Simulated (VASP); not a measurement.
# Ge2Pt3 (P4mm) in VASP: further runs

Runs on Ge2Pt3. Level: PBE. Tasks: single point.

All numbers are computed with VASP 6.6.1; they aren't measurements. Logs are shortened: lines on timing, memory, paths and dates and some standing lists are left out, and cuts for length are marked.

### Step 1. The cell of the first run

It takes space group P4mm (No. 99, tetragonal). The conventional cell has a = 3.772 Å, b = 3.772 Å, c = 5.555 Å, α = 90.00°, β = 90.00°, γ = 90.00°. Ge (site symmetry 4mm) has 6 Pt at 2.42 to 3.06 Å within 3.2 Å. Within 3.3 Å of Ge (site symmetry 4mm) lie 8 Pt at 2.50 to 2.67 Å. Within 3.2 Å of Pt (site symmetry 2mm) lie 4 Ge at 2.42 to 2.50 Å and 6 Pt at 2.44 to 2.67 Å. Within 3.2 Å of Pt (site symmetry 4mm) lie 4 Pt at 2.44 Å and 6 Ge at 2.49 to 3.06 Å.

### Step 2. Single point, PBE

INCAR

```
PREC = Accurate ; ENCUT = 520
EDIFF = 1E-6 ; ISMEAR = 0
SIGMA = 0.1 ; LREAL = False
LASPH = True ; NELM = 60
ALGO = Fast ; ISIF = 2
LWAVE = False ; LCHARG = False
GGA = PE ; NBANDS = 37
```

KPOINTS

```
Automatic mesh
0
Gamma
  4 4 4
```

POSCAR

```
Ge2Pt3
1.0
    3.7716250500      0.0000000000      0.0000000000
    0.0000000000      3.7716250500      0.0000000000
    0.0000000000      0.0000000000      5.5551467200
Ge Pt
2 3
Direct
    0.0000000000      0.0000000000      0.7211286400
    0.5000000000      0.5000000000      0.2898103300
    0.5000000000      0.0000000000      0.9934612500
    0.0000000000      0.5000000000      0.9934612500
    0.0000000000      0.0000000000      0.2721384500
```

Potentials or basis: VASP PAW PBE potentials, release 64 (Ge_d, Pt).

Launch:

```console
cat potpaw_PBE.64/Ge_d/POTCAR potpaw_PBE.64/Pt/POTCAR > POTCAR
mpirun -np 1 vasp_std > vasp.out
```

OUTCAR:

```text
PREC = Accurate
   ENCUT = 520
   EDIFF = 1E-6
   ISMEAR = 0
   LREAL = False
   LASPH = True
   NELM = 60
   ISIF = 2
   GGA = PE

 ion  position               nearest neighbor table
   1  0.000  0.000  0.721-   3 2.42   4 2.42   4 2.42   3 2.42   5 2.49   5 3.06
   2  0.500  0.500  0.290-   3 2.50   4 2.50   3 2.50   4 2.50   5 2.67   5 2.67   5 2.67   5 2.67

   3  0.500  0.000  0.993-   1 2.42   1 2.42   5 2.44   5 2.44   2 2.50   2 2.50   4 2.67   4 2.67
                             4 2.67   4 2.67
   4  0.000  0.500  0.993-   1 2.42   1 2.42   5 2.44   5 2.44   2 2.50   2 2.50   3 2.67   3 2.67
                             3 2.67   3 2.67
   5  0.000  0.000  0.272-   3 2.44   4 2.44   4 2.44   3 2.44   1 2.49   2 2.67   2 2.67   2 2.67
                             2 2.67   1 3.06

  LATTYP: Found a simple tetragonal cell.
 ALAT       =     3.7716250500
 C/A-ratio  =     1.4728788377

  Lattice vectors:

 A1 = (   3.7716250500,   0.0000000000,   0.0000000000)
 A2 = (   0.0000000000,   3.7716250500,   0.0000000000)
 A3 = (   0.0000000000,   0.0000000000,   5.5551467200)

Analysis of symmetry for initial positions (statically):
=====================================================================
 Subroutine PRICEL returns:
 Original cell was already a primitive cell.

 Routine SETGRP: Setting up the symmetry group for a
 simple tetragonal supercell.

 Subroutine GETGRP returns: Found  8 space group operations
 (whereof  8 operations were pure point group operations)
 out of a pool of 16 trial point group operations.

The static configuration has the point symmetry C_4v.

Analysis of symmetry for dynamics (positions and initial velocities):
=====================================================================
 Subroutine PRICEL returns:
 Original cell was already a primitive cell.

 Routine SETGRP: Setting up the symmetry group for a
 simple tetragonal supercell.

 Subroutine GETGRP returns: Found  8 space group operations
 (whereof  8 operations were pure point group operations)
 out of a pool of 16 trial point group operations.

The dynamic configuration has the point symmetry C_4v.

 Subroutine INISYM returns: Found  8 space group operations
 (whereof  8 operations are pure point group operations),
 and found     1 'primitive' translations

----------------------------------------------------------------------------------------

                                     Primitive cell

  volume of cell :      79.0228

  direct lattice vectors                    reciprocal lattice vectors
     3.771625050  0.000000000  0.000000000     0.265137702  0.000000000  0.000000000
     0.000000000  3.771625050  0.000000000     0.000000000  0.265137702  0.000000000
     0.000000000  0.000000000  5.555146720     0.000000000  0.000000000  0.180013247

  length of vectors
     3.771625050  3.771625050  5.555146720     0.265137702  0.265137702  0.180013247

  position of ions in fractional coordinates (direct lattice)
     0.000000000  0.000000000  0.721128640
     0.500000000  0.500000000  0.289810330
     0.500000000  0.000000000  0.993461250
     0.000000000  0.500000000  0.993461250
     0.000000000  0.000000000  0.272138450

  ion indices of the primitive-cell ions
   primitive index   ion index
                 1           1
                 2           2
                 3           3
                 4           4
                 5           5

----------------------------------------------------------------------------------------

 KPOINTS: Automatic mesh

Automatic generation of k-mesh.
 Grid dimensions read from file:
 generate k-points for:    4    4    4

 Generating k-lattice:

  Cartesian coordinates                     Fractional coordinates (reciprocal lattice)
     0.066284426  0.000000000  0.000000000     0.250000000  0.000000000  0.000000000
     0.000000000  0.066284426  0.000000000     0.000000000  0.250000000  0.000000000
     0.000000000  0.000000000  0.045003312     0.000000000  0.000000000  0.250000000

  Length of vectors
     0.066284426  0.066284426  0.045003312

  Shift w.r.t. Gamma in fractional coordinates (k-lattice)
     0.000000000  0.000000000  0.000000000

 Subroutine IBZKPT returns following result:
 ===========================================

 Found     18 irreducible k-points:

 Following reciprocal coordinates:
            Coordinates               Weight
  0.000000  0.000000  0.000000      1.000000
  0.250000  0.000000  0.000000      4.000000
  0.500000  0.000000  0.000000      2.000000
  0.250000  0.250000  0.000000      4.000000
  0.500000  0.250000  0.000000      4.000000
  0.500000  0.500000  0.000000      1.000000
[... 10 lines left out ...]
  0.500000  0.250000  0.500000      4.000000
  0.500000  0.500000  0.500000      1.000000
   k-points           NKPTS =     18   k-points in BZ     NKDIM =     18   number of bands    NBANDS=     37
   number of dos      NEDOS =    301   number of ions     NIONS =      5
   total plane-waves  NPLWV =  32928
   dimension x,y,z NGX =    28 NGY =   28 NGZ =   42
   dimension x,y,z NGXF=    56 NGYF=   56 NGZF=   84
   ions per type =               2   3
   NGX,Y,Z   is equivalent  to a cutoff of  12.34, 12.34, 12.57 a.u.
   NGXF,Y,Z  is equivalent  to a cutoff of  24.68, 24.68, 25.14 a.u.
 SYSTEM =  unknown system
   PREC   = accura    normal or accurate (medium, high low for compatibility)
   ISTART =      0    job   : 0-new  1-cont  2-samecut
   ICHARG =      2    charge: 1-file 2-atom 10-const
   ISPIN  =      1    spin polarized calculation?
   LNONCOLLINEAR =      F non collinear calculations
   LSORBIT =      F    spin-orbit coupling
   LASPH  =      T    aspherical Exc in radial PAW
   ENCUT  =  520.0 eV  38.22 Ry    6.18 a.u.   7.01  7.01 10.33*2*pi/ulx,y,z
   NELM   =     60;   NELMIN=  2; NELMDL= -5     # of ELM steps
   EDIFF  = 0.1E-05   stopping-criterion for ELM
   LREAL  =      F    real-space projection
   EDIFFG = 0.1E-04   stopping-criterion for IOM
   NSW    =      0    number of steps for IOM
   IBRION =     -1    ionic relax: 0-MD 1-quasi-New 2-CG
   NFREE  =      0    steps in history (QN), initial steepest desc. (CG)
   ISIF   =      2    stress and relaxation
   ISYM   =      2    0-nonsym 1-usesym 2-fastsym
   POTIM  = 0.5000    time-step for ionic-motion
   TEBEG  =    0.0;   TEEND  =   0.0 temperature during run
   PSTRESS=    0.0 pullay stress
   NELECT =      58.0000    total number of electrons
   NUPDOWN=      -1.0000    fix difference up-down
   EMIN   =  10.00;   EMAX   =-10.00  energy-range for DOS
   EFERMI =   0.00;   METHOD = LEGACY
   ISMEAR =     0;   SIGMA  =   0.10  broadening in eV -4-tet -1-fermi 0-gaus
   EFERMI_NEDOS =   21; number of points for ismear=-14 and -15
   IALGO  =     68    algorithm
   IMIX   =      4    mixing-type and parameters
     AMIX     =   0.40;   BMIX     =  1.00
     AMIX_MAG =   1.60;   BMIX_MAG =  1.00
  volume/ion in A,a.u.               =      15.80       106.65
  Fermi-wavevector in a.u.,A,eV,Ry     =   1.476726  2.790608 29.670500  2.180720
  Thomas-Fermi vector in A             =   2.591218
   LORBIT       =      0    0 simple, 1 ext, 2 COOP (PROOUT), +10 PAW based schemes
   GGA     = PE    functional components
   LHFCALC =     F    Hartree Fock is set to
   AEXX    =    0.0000 exact exchange contribution
   IVDW    =     0    specifies the selected vdW correction
   LEPSILON=     F    determine dielectric tensor
   LRPA    =     F    only Hartree local field effects (RPA)
 non-spin polarized calculation
 RMM-DIIS sequential band-by-band and
 Gauss-broadening in eV      SIGMA  =   0.10
  energy-cutoff  :      520.00
  volume of cell :       79.02
 maximum number of plane-waves:      2156
   NGX = 15   NGY = 15   NGZ = 21

 number of electron      57.9999953 magnetization

 Free energy of the ion-electron system (eV)
  ---------------------------------------------------
  ext. energy  EPLUGINS =         0.00000000
  ---------------------------------------------------
  free energy    TOTEN  =       -25.57371834 eV

  energy without entropy =      -25.56718074  energy(sigma->0) =      -25.57044954

 E-fermi :  10.2182     XC(G=0): -12.4386

 val. band max:       10.1598204556   @ k =   0.2500   0.2500   0.2500
 cond. band min:      10.5374967972   @ k =   0.0000   0.0000   0.5000
 fundamental gap:      0.3776763417
 Fermi energy:        10.2182151239

 k-point     1 :       0.0000    0.0000    0.0000
  band No.  band energies     occupation
      1     -14.9774      2.00000
      2     -14.9774      2.00000
      3     -14.9767      2.00000
      4     -14.9766      2.00000
      5     -14.9737      2.00000
      6     -14.4705      2.00000
[... 29 lines left out ...]
     36      17.6147      0.00000
     37      18.3972      0.00000

 k-point     2 :       0.2500    0.0000    0.0000
  band No.  band energies     occupation
      1     -14.9784      2.00000
      2     -14.9775      2.00000
      3     -14.9727      2.00000
      4     -14.9725      2.00000
      5     -14.9676      2.00000
      6     -14.4676      2.00000
[... 29 lines left out ...]
     36      17.5985      0.00000
     37      18.3038      0.00000

 k-point     3 :       0.5000    0.0000    0.0000
  band No.  band energies     occupation
      1     -14.9793      2.00000
      2     -14.9774      2.00000
      3     -14.9699      2.00000
      4     -14.9685      2.00000
      5     -14.9604      2.00000
      6     -14.4648      2.00000
[... 29 lines left out ...]
     36      18.1486      0.00000
     37      18.8896      0.00000
[... 521 lines left out ...]
 k-point    17 :       0.5000    0.2500    0.5000
  band No.  band energies     occupation
      1     -14.9799      2.00000
      2     -14.9789      2.00000
      3     -14.9746      2.00000
      4     -14.9651      2.00000
      5     -14.9597      2.00000
      6     -14.4616      2.00000
[... 29 lines left out ...]
     36      17.6634      0.00000
     37      18.1454      0.00000

 k-point    18 :       0.5000    0.5000    0.5000
  band No.  band energies     occupation
      1     -14.9809      2.00000
      2     -14.9803      2.00000
      3     -14.9803      2.00000
      4     -14.9628      2.00000
      5     -14.9567      2.00000
      6     -14.4620      2.00000
[... 29 lines left out ...]
     36      18.6013      0.00000
     37      18.6049      0.00000

------------------------ aborting loop because EDIFF is reached ----------------------------------------

  FORCE on cell =-STRESS in cart. coord.  units (eV):
  Direction    XX          YY          ZZ          XY          YZ          ZX
  --------------------------------------------------------------------------------------
  -------------------------------------------------------------------------------------
  Total       24.5494452     24.5494452     27.9240125      0.0000000      0.0000000      0.0000000
  in kB      497.7367503    497.7367503    566.1556548      0.0000000      0.0000000      0.0000000
  external PRESSURE =     520.5430518 kB  Pullay stress =       0.0000000 kB

 VOLUME and BASIS-vectors are now :
 -----------------------------------------------------------------------------
  energy-cutoff  :      520.00
  volume of cell :       79.02
      direct lattice vectors                 reciprocal lattice vectors
     3.771625050  0.000000000  0.000000000     0.265137702  0.000000000  0.000000000
     0.000000000  3.771625050  0.000000000     0.000000000  0.265137702  0.000000000
     0.000000000  0.000000000  5.555146720     0.000000000  0.000000000  0.180013247

 POSITION                                       TOTAL-FORCE (eV/Angst)
 -----------------------------------------------------------------------------------
      0.00000      0.00000      4.00598        -0.000000      0.000000     -3.420730
      1.88581      1.88581      1.60994         0.000000      0.000000      2.674183
      1.88581      0.00000      5.51882         0.000000     -0.000000     -5.013167
      0.00000      1.88581      5.51882         0.000000     -0.000000     -5.013167
      0.00000      0.00000      1.51177        -0.000000      0.000000     10.772882
 -----------------------------------------------------------------------------------
    total drift:                                0.000000      0.000000      0.000039

  FREE ENERGIE OF THE ION-ELECTRON SYSTEM (eV)
  ---------------------------------------------------
  free  energy   TOTEN  =       -25.5737183406 eV

  energy  without entropy=      -25.5671807434  energy(sigma->0) =      -25.57044954
```

Wall time 25 s (1 thread of Intel Xeon 6975P-C (Granite Rapids), shared host); peak memory 0.19 GiB.

Results:

| Quantity | Value |
| --- | --- |
| Free energy | -25.5737 eV |
| Pressure | 52.1 GPa |
| Largest force | 10.773 eV/Å |
| Band gap on the k mesh | zero (band 29 reaches 10.75 eV, above the bottom of band 30 at 8.85 eV) |

Forces on the atoms (eV/Å):
```
Ge   0.000  0.000 -3.421
Ge   0.000  0.000  2.674
Pt   0.000  0.000 -5.013
Pt   0.000  0.000 -5.013
Pt   0.000  0.000 10.773
```

Caveat: the k points lie up to 0.42 Å⁻¹ apart; spin-orbit coupling is left out, which moves the levels of the heavy elements; forces of over 1 eV/Å act on the atoms, so gaps and moduli don't describe the material at rest.

### Step 3. Single point, PBE

This run uses another cell than the first one, of 18.64 Å³/atom, 1.180 times its volume.

INCAR

```
SYSTEM = Ge2Pt3
PREC = Accurate ; ENCUT = 520
EDIFF = 1E-6 ; ISMEAR = 0
SIGMA = 0.1 ; LREAL = .False.
LASPH = .True. ; NELM = 80
ALGO = Fast ; ISIF = 2
LWAVE = .False. ; LCHARG = .True.
GGA = PE ; LELF = .True.
LVHAR = .True. ; NBANDS = 37
```

KPOINTS

```
regular mesh
0
Gamma
  4 4 4
  0 0 0
```

POSCAR

```
Ge2Pt3
1.0
    3.8458579631      0.0000000000      0.0000000000
    0.0000000000      3.8458579631      0.0000000000
    0.0000000000      0.0000000000      6.3027266315
Ge Pt
2 3
Direct
    0.0000000000      0.0000000000      0.7161781928
    0.5000000000      0.5000000000      0.2707024390
    0.5000000000      0.0000000000      0.9748898726
    0.0000000000      0.5000000000      0.9748898726
    0.0000000000      0.0000000000      0.3333395429
```

Potentials or basis: VASP PAW PBE potentials, release 64 (Ge_d, Pt).

Launch:

```console
cat potpaw_PBE.64/Ge_d/POTCAR potpaw_PBE.64/Pt/POTCAR > POTCAR
mpirun -np 1 vasp_std > vasp.out
```

Run time: 34 s. Hardware: 1 thread of Intel Xeon 6975P-C (Granite Rapids), shared host; peak memory 0.22 GiB.

The run converged. Its results:

```
Free energy            : -29.1858 eV
Pressure               : -0.1 GPa
Largest force          : 0.016 eV/Å
Band gap on the k mesh : zero (band 29 reaches 8.58 eV, above the bottom of band 30 at 6.17 eV)
```

Forces in eV/Å, atoms in the order of the input:
```
Ge   0.000  0.000  0.004
Ge   0.000  0.000  0.016
Pt   0.000  0.000 -0.007
Pt   0.000  0.000 -0.007
Pt   0.000  0.000 -0.005
```

Levels at points of the mesh, in eV from the Fermi level:
```
           k point  band 26  band 27  band 28  band 29  band 30  band 31  band 32  band 33
(0.00, 0.00, 0.00)    -1.85    -1.02    -0.06    -0.06     0.44     1.83     2.89     3.82
(0.50, 0.00, 0.00)    -2.36    -2.07    -1.92    -1.63     0.03     1.67     3.11     4.70
(0.50, 0.50, 0.00)    -1.74    -1.57    -1.31    -0.89    -0.89     0.46     1.18     1.18
(0.00, 0.00, 0.50)    -1.04    -1.02     0.44     0.85     0.86     0.86     3.09     3.09
(0.50, 0.00, 0.50)    -2.59    -2.31    -1.94    -1.59     1.96     3.11     3.40     3.79
(0.50, 0.50, 0.50)    -2.21    -2.09    -1.74    -1.58    -1.56     0.14     1.48     1.48
```

Caveat: the k points lie up to 0.41 Å⁻¹ apart; spin-orbit coupling is left out, which moves the levels of the heavy elements.
